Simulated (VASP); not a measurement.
Wanted: the native input for a VASP 6.6.1 run.

- Task: single point
- Functional: r2SCAN
- Potentials or basis: VASP PAW PBE potentials, release 64 (Sb)
- Cutoff: 520 eV
- k mesh: 6 × 6 × 6
- Occupations: fermi-dirac, width 0.1 eV
- Spin: no spin polarisation
- Dipole correction: no
- Further INCAR settings: ALGO = Normal; EDIFF = 1e-06; NBANDS = 30

The system is Sb.

```xyz
8
Lattice="6.0576 0.0000 0.0000 0.0000 6.0576 0.0000 0.0000 0.0000 6.0576" Properties=species:S:1:pos:R:3 pbc="T T T"
Sb    0.0000    6.0576    6.0576
Sb    3.0288    3.0288    3.0288
Sb    1.5144    0.0000    3.0288
Sb    4.5432    0.0000    3.0288
Sb    3.0288    1.5144    6.0576
Sb    3.0288    4.5432    6.0576
Sb    6.0576    3.0288    1.5144
Sb    6.0576    3.0288    4.5432
```

One way to write it, as run:

POSCAR

```
Sb
1.0
    6.0575950573      0.0000000000      0.0000000000
    0.0000000000      6.0575950573      0.0000000000
    0.0000000000      0.0000000000      6.0575950573
Sb
8
Direct
    0.0000000000      1.0000000000      1.0000000000
    0.5000000000      0.5000000000      0.5000000000
    0.2500000000      0.0000000000      0.5000000000
    0.7500000000      0.0000000000      0.5000000000
    0.5000000000      0.2500000000      1.0000000000
    0.5000000000      0.7500000000      1.0000000000
    1.0000000000      0.5000000000      0.2500000000
    1.0000000000      0.5000000000      0.7500000000
```

INCAR.step1

```
PREC = Accurate
ENCUT = 520
ISMEAR = -1
SIGMA = 0.1
LREAL = False
LASPH = True
NELM = 80
NBANDS = 30
GGA = PE
ALGO = Normal
EDIFF = 1E-4
LWAVE = True
LCHARG = False
```

INCAR.step2

```
PREC = Accurate
ENCUT = 520
EDIFF = 1E-6
ISMEAR = -1
SIGMA = 0.1
LREAL = False
LASPH = True
NELM = 80
ALGO = Normal
ISIF = 2
LWAVE = False
LCHARG = True
METAGGA = R2SCAN
LMIXTAU = True
LELF = True
LVHAR = True
NBANDS = 30
ISTART = 1
```

KPOINTS

```
regular mesh
0
Gamma
  6 6 6
```

Potentials or basis: VASP PAW PBE potentials, release 64 (Sb).

Run with:

```console
$ cat potpaw_PBE.64/Sb/POTCAR > POTCAR
$ cp INCAR.step1 INCAR
$ mpirun -np 1 vasp_std > vasp.out
$ cp INCAR.step2 INCAR
$ mpirun -np 1 vasp_std > vasp.out
```

It gave:

```json
{
  "Pressure": "-0.2 GPa",
  "Band gap on the k mesh": "zero (bands 20 and 21 overlap by 0.56 eV)"
}
```

Caveat: the PAW data sets were made with another functional, which shifts forces and pressure a little; spin-orbit coupling is left out, which moves the levels of the heavy elements.

Run time: 3.8 min on 1 thread of Intel(R) Xeon(R) 6975P-C (Granite Rapids), with other jobs on the host, peak memory 0.4 GiB.
